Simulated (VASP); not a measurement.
# Al2Pt in VASP: notebook, part 2 of 2

VASP 6.6.1. Earlier steps stand in the parts before.

### 3 Electric field gradients, LDA (equal xy, yz and zx shear strains of -2 %)

INCAR reads:

```
SYSTEM = Al2Pt
  PREC = Accurate
  ENCUT = 520
  EDIFF = 1E-8
  ISMEAR = -1
  SIGMA = 0.08
  LREAL = .FALSE.
  LASPH = .TRUE.
  NELM = 60
  ALGO = Normal
  ISIF = 2
  LWAVE = .FALSE.
  LCHARG = .FALSE.
  GGA = CA
  LEFG = .TRUE.
  NBANDS = 15
```

KPOINTS reads:

```
regular mesh
0
G
  12 12 12
  0 0 0
```

POSCAR reads:

```
Al2Pt
1.0
   -0.0591000000      2.9254500000      2.9254500000
    2.9254500000     -0.0591000000      2.9254500000
    2.9254500000      2.9254500000     -0.0591000000
Al Pt
2 1
Direct
    0.2500000000      0.2500000000      0.2500000000
    0.7500000000      0.7500000000      0.7500000000
    0.0000000000      0.0000000000      0.0000000000
```

Potentials or basis: VASP PAW LDA potentials, release 64 (Al, Pt).

Command:

```sh
$ cat potpaw_LDA.64/Al/POTCAR potpaw_LDA.64/Pt/POTCAR > POTCAR
$ mpirun -np 1 vasp_std > vasp.out
```

OUTCAR:

```text
SYSTEM = Al2Pt
   PREC = Accurate
   ENCUT = 520
   EDIFF = 1E-8
   ISMEAR = -1
   LREAL = .FALSE.
   LASPH = .TRUE.
   NELM = 60
   ISIF = 2
   GGA = CA

 ion  position               nearest neighbor table
   1  0.250  0.250  0.250-   3 2.51   3 2.58   3 2.58   3 2.58   2 2.96   2 2.96   2 2.96   2 2.96
                             2 2.96   2 2.96
   2  0.750  0.750  0.750-   3 2.51   3 2.58   3 2.58   3 2.58   1 2.96   1 2.96   1 2.96   1 2.96
                             1 2.96   1 2.96
   3  0.000  0.000  0.000-   1 2.51   2 2.51   2 2.58   1 2.58   2 2.58   2 2.58   1 2.58   1 2.58

  LATTYP: Found a trigonal (rhomboedric) cell.
 ALAT       =     4.1376331658
 COS(alpha) =     0.4797000918

  Lattice vectors:

 A1 = (  -0.0591000000,   2.9254500000,   2.9254500000)
 A2 = (   2.9254500000,  -0.0591000000,   2.9254500000)
 A3 = (   2.9254500000,   2.9254500000,  -0.0591000000)

Analysis of symmetry for initial positions (statically):
=====================================================================
 Subroutine PRICEL returns:
 Original cell was already a primitive cell.

 Routine SETGRP: Setting up the symmetry group for a
 trigonal (rhombohedral) supercell.

 Subroutine GETGRP returns: Found 12 space group operations
 (whereof 12 operations were pure point group operations)
 out of a pool of 12 trial point group operations.

The static configuration has the point symmetry D_3d.

Analysis of symmetry for dynamics (positions and initial velocities):
=====================================================================
 Subroutine PRICEL returns:
 Original cell was already a primitive cell.

 Routine SETGRP: Setting up the symmetry group for a
[... 592 lines left out ...]
     15      16.8289      0.00000

 [... further k-points ...]

------------------------ aborting loop because EDIFF is reached ----------------------------------------

  FORCE on cell =-STRESS in cart. coord.  units (eV):
  Direction    XX          YY          ZZ          XY          YZ          ZX
  --------------------------------------------------------------------------------------
  -------------------------------------------------------------------------------------
  Total       -1.1047267     -1.1047267     -1.1047267      0.5980824      0.5980824      0.5980824
  in kB      -34.3079023    -34.3079023    -34.3079023     18.5737830     18.5737830     18.5737830
  external PRESSURE =     -34.3079023 kB  Pullay stress =       0.0000000 kB

 VOLUME and BASIS-vectors are now :
 -----------------------------------------------------------------------------
  energy-cutoff  :      520.00
  volume of cell :       51.59
      direct lattice vectors                 reciprocal lattice vectors
    -0.059100000  2.925450000  2.925450000    -0.165819959  0.169238927  0.169238927
     2.925450000 -0.059100000  2.925450000     0.169238927 -0.165819959  0.169238927
     2.925450000  2.925450000 -0.059100000     0.169238927  0.169238927 -0.165819959

 POSITION                                       TOTAL-FORCE (eV/Angst)
 -----------------------------------------------------------------------------------
      1.44795      1.44795      1.44795         0.155262      0.155262      0.155262
      4.34385      4.34385      4.34385        -0.155262     -0.155262     -0.155262
      0.00000      0.00000      0.00000        -0.000000     -0.000000     -0.000000
 -----------------------------------------------------------------------------------
    total drift:                                0.000000     -0.000000      0.000000

  FREE ENERGIE OF THE ION-ELECTRON SYSTEM (eV)
  ---------------------------------------------------
  free  energy   TOTEN  =       -18.5770802669 eV

  energy  without entropy=      -18.5516203530  energy(sigma->0) =      -18.56435031

 Electric field gradients (V/A^2)
---------------------------------------------------------------------
 ion       V_xx      V_yy      V_zz      V_xy      V_xz      V_yz
---------------------------------------------------------------------
   1       0.000     0.000    -0.000    -1.331    -1.331    -1.331
   2       0.000     0.000    -0.000    -1.331    -1.331    -1.331
   3       0.000    -0.000    -0.000    -7.350    -7.350    -7.350
---------------------------------------------------------------------

 Electric field gradients after diagonalization (V/A^2)
 (convention: |V_zz| > |V_xx| > |V_yy|)
----------------------------------------------------------------------
 ion       V_xx      V_yy      V_zz     asymmetry (V_yy - V_xx)/ V_zz
----------------------------------------------------------------------
   1       1.331     1.331    -2.661       0.000
   2       1.331     1.331    -2.661       0.000
   3       7.350     7.350   -14.699       0.000
----------------------------------------------------------------------

           NMR quadrupolar parameters

 Cq : quadrupolar parameter    Cq=e*Q*V_zz/h
 eta: asymmetry parameters     (V_yy - V_xx)/ V_zz
 Q  : nuclear electric quadrupole moment in mb (millibarn)
----------------------------------------------------------------------
 ion       Cq(MHz)       eta       Q (mb)
----------------------------------------------------------------------
   1      -0.006       0.000       1.000
   2      -0.006       0.000       1.000
   3      -0.036       0.000       1.000
----------------------------------------------------------------------
```

OSZICAR:

```text
N       E                     dE             d eps       ncg     rms          rms(c)
DAV:   1     0.452276993745E+02    0.45228E+02   -0.66581E+03  5790   0.910E+02
DAV:   2    -0.176987383867E+02   -0.62926E+02   -0.55421E+02  7036   0.164E+02
DAV:   3    -0.192052610954E+02   -0.15065E+01   -0.14977E+01  7308   0.242E+01
DAV:   4    -0.192158269708E+02   -0.10566E-01   -0.10565E-01  6727   0.242E+00
DAV:   5    -0.192159810701E+02   -0.15410E-03   -0.15410E-03  7464   0.295E-01    0.861E+00
DAV:   6    -0.187171354164E+02    0.49885E+00   -0.18170E+00  6594   0.121E+01    0.223E+00
DAV:   7    -0.186180811521E+02    0.99054E-01   -0.13961E-01  6538   0.350E+00    0.166E+00
DAV:   8    -0.185773419717E+02    0.40739E-01   -0.38018E-02  7023   0.149E+00    0.263E-01
DAV:   9    -0.185770875342E+02    0.25444E-03   -0.15143E-03  7127   0.303E-01    0.164E-01
DAV:  10    -0.185770844204E+02    0.31138E-05   -0.16368E-04  7225   0.105E-01    0.185E-02
DAV:  11    -0.185770803476E+02    0.40727E-05   -0.15500E-05  6853   0.366E-02    0.749E-03
DAV:  12    -0.185770802931E+02    0.54547E-07   -0.90908E-07  7127   0.660E-03    0.205E-03
DAV:  13    -0.185770802664E+02    0.26666E-07   -0.13928E-07  6923   0.319E-03    0.106E-03
DAV:  14    -0.185770802669E+02   -0.51602E-09   -0.96672E-09  4655   0.923E-04
   1 F= -.18577080E+02 E0= -.18564350E+02  d E =-.254599E-01
```

stdout:

```text
POSCAR found type information on POSCAR AlPt
 POSCAR found :  2 types and       3 ions
 scaLAPACK will be used
 LDA part: xc-table for (Slater(with rela. corr.)+CA(PZ))
 , standard interpolation
 POSCAR, INCAR and KPOINTS ok, starting setup
 FFT: planning ... GRIDC
 FFT: planning ... GRID_SOFT
 FFT: planning ... GRID
 WAVECAR not read
 entering main loop
ion   1

ion   2

ion   3
```

It took 69 s on 1 thread of AMD EPYC 9R45 (Zen 5), shared host; peak memory 0.24 GiB.

Results:

| Quantity | Value |
| --- | --- |
| Free energy | -18.5771 eV |
| Pressure | -3.4 GPa |
| Largest force | 0.269 eV/Å |
| Band gap on the k mesh | zero (bands 8 and 9 overlap by 5.15 eV) |
| Largest electric field gradient by atom | Al -2.7; Pt -14.7 V/Å² |

Forces in eV/Å, atoms in the order of the input:
```
Al   0.155  0.155  0.155
Al  -0.155 -0.155 -0.155
Pt   0.000  0.000  0.000
```

Electric field gradients, principal values (V/Å²):
```
atom  least  middle  greatest (by size)
1 Al  1.331   1.331              -2.661
2 Al  1.331   1.331              -2.661
3 Pt  7.350   7.350             -14.699
```

Caveat: the cell differs from its parent crystal (equal xy, yz and zx shear strains of -2 %); the cell stands under tension; without QUAD_EFG the Cq values of the log hold for a quadrupole moment of 1 mb, not for the nuclei; spin-orbit coupling is left out, which moves the levels of the heavy elements.
